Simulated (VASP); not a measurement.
# MgO (P1) in VASP: further runs

MgO is run at these levels: LDA; tasks: single point.

All numbers are computed with VASP 6.6.1; they aren't measurements. Logs are shortened: lines on timing, memory, paths and dates and some standing lists are left out, and cuts for length are marked.

**1. The cell of the first run**

The typed cell holds 12 atoms: a = 2.942 Å, b = 2.942 Å, c = 15.953 Å, α = 86.03°, β = 88.02°, γ = 60.00°.

**2. Single point, LDA (the part above a cut slid along it)**

Contents of INCAR:

```
SYSTEM = MgO
PREC = Accurate ; ENCUT = 520
EDIFF = 1E-7 ; ISMEAR = 0
SIGMA = 0.05 ; LREAL = .FALSE.
LASPH = .TRUE. ; NELM = 100
ALGO = Normal ; ISIF = 2
LWAVE = .FALSE. ; LCHARG = .TRUE.
GGA = CA ; LELF = .TRUE.
LVHAR = .TRUE. ; NBANDS = 36
```

Contents of KPOINTS:

```
regular mesh
0
G
  9 9 2
  0 0 0
```

Contents of POSCAR:

```
MgO
1.0
    2.0806186598     -2.0806186598      0.0000000000
    2.0806186598      0.0000000000     -2.0806186598
    9.9687320403      9.1885000429      8.4082680455
Mg O
6 6
Direct
    1.0000000000     -0.1273709518      0.3396558715
    0.3333333333      0.2625716934      0.1886977064
    0.6666666667      0.4826864029      0.4906140366
    1.0000000000      0.7028011125      0.7925303668
    0.3333333333      0.0927437577      0.6415722017
    0.6666666667      0.6525143387      0.0377395413
    0.6666666667      0.5676003708      0.2641767889
    0.0000000000     -0.0424569839      0.1132186238
    0.3333333333      0.1776577256      0.4151349540
    0.6666666667      0.3977724351      0.7170512842
    1.0000000000      0.7877150803      0.5660931191
    0.3333333333      0.0078297898      0.8680094493
```

Potentials or basis: VASP PAW LDA potentials, release 64 (Mg, O).

Command:

```sh
$ cat potpaw_LDA.64/Mg/POTCAR potpaw_LDA.64/O/POTCAR > POTCAR
$ mpirun -np 1 vasp_std > vasp.out
```

OUTCAR:

```text
SYSTEM = MgO
   PREC = Accurate
   ENCUT = 520
   EDIFF = 1E-7
   ISMEAR = 0
   LREAL = .FALSE.
   LASPH = .TRUE.
   NELM = 100
   ISIF = 2
   GGA = CA

 ion  position               nearest neighbor table
   1  0.000  0.873  0.340-   9 2.08   9 2.08   9 2.08   7 2.08   7 2.08   7 2.08   2 2.94   3 2.94
                             3 2.94   2 2.94   3 2.94   2 2.94
   2  0.333  0.263  0.189-   7 2.08   7 2.08   7 2.08   8 2.08   8 2.08   8 2.08   1 2.94   6 2.94
                             6 2.94   1 2.94   1 2.94   6 2.94
   3  0.667  0.483  0.491-  11 2.08  11 2.08  11 2.08   9 2.08   9 2.08   9 2.08   5 2.94   1 2.94
                             1 2.94   5 2.94   1 2.94   5 2.94
   4  0.000  0.703  0.793-  12 2.08  12 2.08  12 2.08  10 2.08  10 2.08  10 2.08   5 2.94   5 2.94
                             5 2.94
   5  0.333  0.093  0.642-  10 2.08  10 2.08  10 2.08  11 2.08  11 2.08  11 2.08   4 2.94   3 2.94
                             3 2.94   4 2.94   3 2.94   4 2.94
   6  0.667  0.653  0.038-   8 2.08   8 2.08   8 2.08   2 2.94   2 2.94   2 2.94
   7  0.667  0.568  0.264-   2 2.08   2 2.08   2 2.08   1 2.08   1 2.08   1 2.08
   8  0.000  0.958  0.113-   6 2.08   6 2.08   6 2.08   2 2.08   2 2.08   2 2.08
   9  0.333  0.178  0.415-   1 2.08   1 2.08   1 2.08   3 2.08   3 2.08   3 2.08
  10  0.667  0.398  0.717-   5 2.08   5 2.08   5 2.08   4 2.08   4 2.08   4 2.08
  11  0.000  0.788  0.566-   3 2.08   3 2.08   3 2.08   5 2.08   5 2.08   5 2.08
  12  0.333  0.008  0.868-   4 2.08   4 2.08   4 2.08

  LATTYP: Found a base centered monoclinic cell.
 ALAT       =     2.9424391268
 B/A-ratio  =     1.7320508076
 C/A-ratio  =     5.4217447935
 COS(beta)  =    -0.0691659261

  Lattice vectors:

 A1 = (  -2.0806186598,   2.0806186598,   0.0000000000)
 A2 = (   0.0000000000,  -2.0806186598,   2.0806186598)
 A3 = (   9.9687320403,   9.1885000429,   8.4082680455)

Analysis of symmetry for initial positions (statically):
=====================================================================
 Subroutine PRICEL returns:
 Original cell was already a primitive cell.

 Routine SETGRP: Setting up the symmetry group for a
 base centered monoclinic supercell.

 Subroutine GETGRP returns: Found  1 space group operations
 (whereof  1 operations were pure point group operations)
 out of a pool of  4 trial point group operations.

The static configuration has the point symmetry C_1 .

Analysis of symmetry for dynamics (positions and initial velocities):
=====================================================================
 Subroutine PRICEL returns:
 Original cell was already a primitive cell.

 Routine SETGRP: Setting up the symmetry group for a
[... 142 lines left out ...]
   EFERMI_NEDOS =   21; number of points for ismear=-14 and -15
   IALGO  =     38    algorithm
   IMIX   =      4    mixing-type and parameters
     AMIX     =   0.40;   BMIX     =  1.00
     AMIX_MAG =   1.60;   BMIX_MAG =  1.00
  volume/ion in A,a.u.               =       9.94        67.11
  Fermi-wavevector in a.u.,A,eV,Ry     =   1.208477  2.283690 19.870166  1.460416
  Thomas-Fermi vector in A             =   2.344083
   LORBIT       =      0    0 simple, 1 ext, 2 COOP (PROOUT), +10 PAW based schemes
   GGA     = CA    functional components
   LHFCALC =     F    Hartree Fock is set to
   AEXX    =    0.0000 exact exchange contribution
   IVDW    =     0    specifies the selected vdW correction
   LEPSILON=     F    determine dielectric tensor
   LRPA    =     F    only Hartree local field effects (RPA)
 non-spin polarized calculation
 Gauss-broadening in eV      SIGMA  =   0.05
  energy-cutoff  :      520.00
  volume of cell :      119.33
 maximum number of plane-waves:      3276
 NGX is ok and might be reduce to    24

 number of electron      47.9999995 magnetization

 Free energy of the ion-electron system (eV)
  ---------------------------------------------------
  ext. energy  EPLUGINS =         0.00000000
  ---------------------------------------------------
  free energy    TOTEN  =       -76.12975174 eV

  energy without entropy =      -76.12394974  energy(sigma->0) =      -76.12685074

 E-fermi :   4.9092     XC(G=0): -11.2292

 val. band max:        4.9054241391   @ k =   0.1111   0.2222  -0.0000
 cond. band min:       4.9101993711   @ k =   0.1111  -0.1111   0.5000
 fundamental gap:      0.0047752320
 Fermi energy:         4.9091844821

 k-point     1 :       0.0000    0.0000    0.0000
  band No.  band energies     occupation
      1     -16.5480      2.00000
      2     -15.4775      2.00000
      3     -14.5918      2.00000
      4     -13.7341      2.00000
      5     -12.8086      2.00000
      6     -10.9938      2.00000
[... 925 lines left out ...]
     35      14.1293      0.00000
     36      14.4544      0.00000

 [... further k-points ...]

------------------------ aborting loop because EDIFF is reached ----------------------------------------

  FORCE on cell =-STRESS in cart. coord.  units (eV):
  Direction    XX          YY          ZZ          XY          YZ          ZX
  --------------------------------------------------------------------------------------
  -------------------------------------------------------------------------------------
  Total       -2.1799435     -1.8649617     -2.3582633     -2.9129393     -2.7111247     -3.0978390
  in kB      -29.2688037    -25.0397305    -31.6629969    -39.1103014    -36.4006567    -41.5928395
  external PRESSURE =     -28.6571770 kB  Pullay stress =       0.0000000 kB

 VOLUME and BASIS-vectors are now :
 -----------------------------------------------------------------------------
  energy-cutoff  :      520.00
  volume of cell :      119.33
      direct lattice vectors                 reciprocal lattice vectors
     2.080618660 -2.080618660  0.000000000     0.160208759 -0.320417518  0.160208759
     2.080618660  0.000000000 -2.080618660     0.146604798  0.146604798 -0.334021479
     9.968732040  9.188500043  8.408268045     0.036277230  0.036277230  0.036277230

 POSITION                                       TOTAL-FORCE (eV/Angst)
 -----------------------------------------------------------------------------------
      5.20155      3.12093      1.04031         0.406705      0.406939      0.406750
      3.12093      1.04031      1.04031         0.476274      0.475884      0.476340
      7.28217      3.12093      3.12093         0.399836      0.399768      0.399724
      9.36278      7.28217      5.20155         1.087134      1.090402      1.096056
      7.28217      5.20155      5.20155         0.389753      0.390101      0.389711
      3.12093     -1.04031     -1.04031        -1.181744     -1.097146     -1.215027
      5.20155      1.04031      1.04031        -0.397440     -0.396068     -0.396280
      3.12093      1.04031     -1.04031        -0.319101     -0.278283     -0.297245
      5.20155      3.12093      3.12093        -0.399605     -0.399500     -0.399499
      9.36278      5.20155      5.20155        -0.439724     -0.442298     -0.445481
      7.28217      5.20155      3.12093        -0.400919     -0.400843     -0.400844
      9.36278      7.28217      7.28217         0.378830      0.251044      0.385794
 -----------------------------------------------------------------------------------
    total drift:                                0.000629      0.000074     -0.000411

  FREE ENERGIE OF THE ION-ELECTRON SYSTEM (eV)
  ---------------------------------------------------
  free  energy   TOTEN  =       -76.1297517411 eV

  energy  without entropy=      -76.1239497397  energy(sigma->0) =      -76.12685074
```

OSZICAR:

```text
N       E                     dE             d eps       ncg     rms          rms(c)
DAV:   1     0.233445269080E+03    0.23345E+03   -0.23488E+04  5904   0.121E+03
DAV:   2    -0.705312300505E+02   -0.30398E+03   -0.28888E+03  7464   0.263E+02
DAV:   3    -0.879914895569E+02   -0.17460E+02   -0.17357E+02  7420   0.659E+01
DAV:   4    -0.881319975358E+02   -0.14051E+00   -0.14033E+00  7324   0.665E+00
DAV:   5    -0.881331802060E+02   -0.11827E-02   -0.11822E-02  7248   0.606E-01    0.181E+01
DAV:   6    -0.767425392871E+02    0.11391E+02   -0.38623E+01  7536   0.327E+01    0.714E+00
DAV:   7    -0.765969845848E+02    0.14555E+00   -0.41831E+00  7168   0.890E+00    0.442E+00
DAV:   8    -0.762845624849E+02    0.31242E+00   -0.28818E-01  7456   0.388E+00    0.327E+00
DAV:   9    -0.761781939204E+02    0.10637E+00   -0.54924E-01  7184   0.371E+00    0.157E+00
DAV:  10    -0.761325774092E+02    0.45617E-01   -0.41391E-02  7868   0.150E+00    0.332E-01
DAV:  11    -0.761355776096E+02   -0.30002E-02   -0.45727E-02  7172   0.942E-01    0.641E-01
DAV:  12    -0.761303896509E+02    0.51880E-02   -0.30349E-03  7360   0.320E-01    0.205E-01
DAV:  13    -0.761297626702E+02    0.62698E-03   -0.33920E-03  7164   0.266E-01    0.338E-02
DAV:  14    -0.761297543912E+02    0.82790E-05   -0.13442E-04  7588   0.703E-02    0.135E-02
DAV:  15    -0.761297522141E+02    0.21771E-05   -0.14981E-05  7412   0.260E-02    0.479E-03
DAV:  16    -0.761297518180E+02    0.39608E-06   -0.39971E-06  7476   0.126E-02    0.378E-03
DAV:  17    -0.761297517411E+02    0.76870E-07   -0.60365E-07  7536   0.424E-03
   1 F= -.76129752E+02 E0= -.76126851E+02  d E =-.580200E-02
```

stdout:

```text
POSCAR found type information on POSCAR MgO
 POSCAR found :  2 types and      12 ions
 scaLAPACK will be used
 LDA part: xc-table for (Slater(with rela. corr.)+CA(PZ))
 , standard interpolation
 POSCAR, INCAR and KPOINTS ok, starting setup
 FFT: planning ... GRIDC
 FFT: planning ... GRID_SOFT
 FFT: planning ... GRID
 WAVECAR not read
 entering main loop
```

It took 5.1 min on 1 thread of Intel Xeon Platinum 8124M at 3.00GHz (Skylake/Cascade Lake), shared host; peak memory 0.39 GiB.

Results:

```
Free energy            : -76.1298 eV
Pressure               : -2.9 GPa
Largest force          : 2.019 eV/Å
Band gap on the k mesh : zero (bands 24 and 25 overlap by 0.25 eV)
```

Forces on the atoms (eV/Å):
```
Mg   0.407  0.407  0.407
Mg   0.476  0.476  0.476
Mg   0.400  0.400  0.400
Mg   1.087  1.090  1.096
Mg   0.390  0.390  0.390
Mg  -1.182 -1.097 -1.215
O   -0.397 -0.396 -0.396
O   -0.319 -0.278 -0.297
O   -0.400 -0.400 -0.399
O   -0.440 -0.442 -0.445
O   -0.401 -0.401 -0.401
O    0.379  0.251  0.386
```

Levels at points of the mesh, in eV from the Fermi level:
| k point | band 22 | band 23 | band 24 | band 25 | band 26 | band 27 |
| --- | --- | --- | --- | --- | --- | --- |
| (0.00, 0.00, 0.00) | -1.63 | -0.60 | 0.24 | 0.25 | 2.27 | 3.13 |
| (0.00, 0.00, 0.50) | -1.63 | -0.52 | 0.24 | 0.25 | 2.14 | 3.31 |

Caveat: the cell differs from its parent crystal (the part above a cut slid along it); semilocal functionals underestimate gaps, and a narrow one can read as zero; forces of over 1 eV/Å act on the atoms, so gaps and moduli don't describe the material at rest.

(Part 1 of 2 ends here.)

The gap in the log of VASP goes by the Fermi energy; the results here count the filled bands.